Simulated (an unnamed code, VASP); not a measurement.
# One calculation of Ca, two programs

File INCAR:

```
SYSTEM = Ca
ALGO = Normal
EDIFF = 1E-8
ENCUT = 520
GGA = PS
ISIF = 2
ISMEAR = -1
LASPH = .TRUE.
LCHARG = .FALSE.
LEFG = .TRUE.
LREAL = .FALSE.
LWAVE = .FALSE.
NBANDS = 17
NELM = 60
PREC = Accurate
SIGMA = 0.05
```

KPOINTS

```
k-points
0
G
  11 11 6
  0 0 0
```

File POSCAR:

```
Ca
1.0
    1.9843311834     -3.4179775253      0.0000000000
    1.9843311834      3.4179775253      0.0000000000
    0.0000000000      0.0000000000      6.5522196966
Ca
2
Direct
    0.8355866000      0.1644134000      0.2500000000
    0.1644134000      0.8355866000      0.7500000000
```

Input for the unnamed code:

```yaml
crystal:
  lattice:
    - [1.9843311834, -3.4179775253, 0.0]
    - [1.9843311834, 3.4179775253, 0.0]
    - [0.0, 0.0, 6.5522196966]
  atoms:
    - { symbol: Ca, position: [0.8355866, 0.1644134, 0.25] }
    - { symbol: Ca, position: [0.1644134, 0.8355866, 0.75] }
kpoints:
  mp_grid: { grid: [11, 11, 6] }
scf:
  occupations: { method: fermi_dirac, width: 0.05 }
hamiltonian:
  xc: pbesol
  pseudopotentials: { kind: paw }
output:
  forces: true
  stress: true
  eigenvalues: true
  efg: { contact_densities: true }
```

Change from the starting cell: volume scaled by 1.02, PAW files.

Alike in both runs: task electric field gradients; functional PBEsol; k mesh 11 × 11 × 6; occupations fermi-dirac, width 0.05 eV; no spin polarisation.

```csv
,VASP,unnamed code
version,VASP 6.6.1,unnamed code
potentials or method,"VASP PAW PBE potentials, release 64 (Ca_sv)","PAW with the unnamed code's default frozen-core files, scalar-relativistic"
plane-wave cutoff (eV),520,420
valence electrons in the cell,20,20
```

VASP gave:

- pressure (GPa): -1.3
- traceless stress, the component that is largest in VASP (GPa): 0.17
- rms of the force components (eV/Å): 0.009
- size of Vzz on the site where it differs most (V/Å²): 4.3

**Question.** Which values does the unnamed code return?

**Answer.** Pressure (GPa): -1.4; traceless stress, the component that is largest in VASP (GPa): 0.17; rms of the force components (eV/Å): 0.009; size of Vzz on the site where it differs most (V/Å²): 4.1.

VASP's potentials were made for PBE, not for PBEsol. Atom by atom the forces differ by 0.000 eV/Å (rms over components).

Time and hardware:

|  | unnamed code | VASP |
| --- | --- | --- |
| wall time | 5.2 s | not given |
| run on | 1 thread | 1 core |
| processor | not recorded | Intel Xeon 6975P-C (Granite Rapids) |
| launch command | `dft run input.yaml --threads 1 --pin off --max-ram 2048MiB --backend cpu --events-out ev --progress --plain --runs-dir out` | `mpirun -np 1 vasp_std > vasp.out` |

Each time is that of a single run on a shared host, so it is rough. A time includes anything else that the run computed. The unnamed code was a development build.
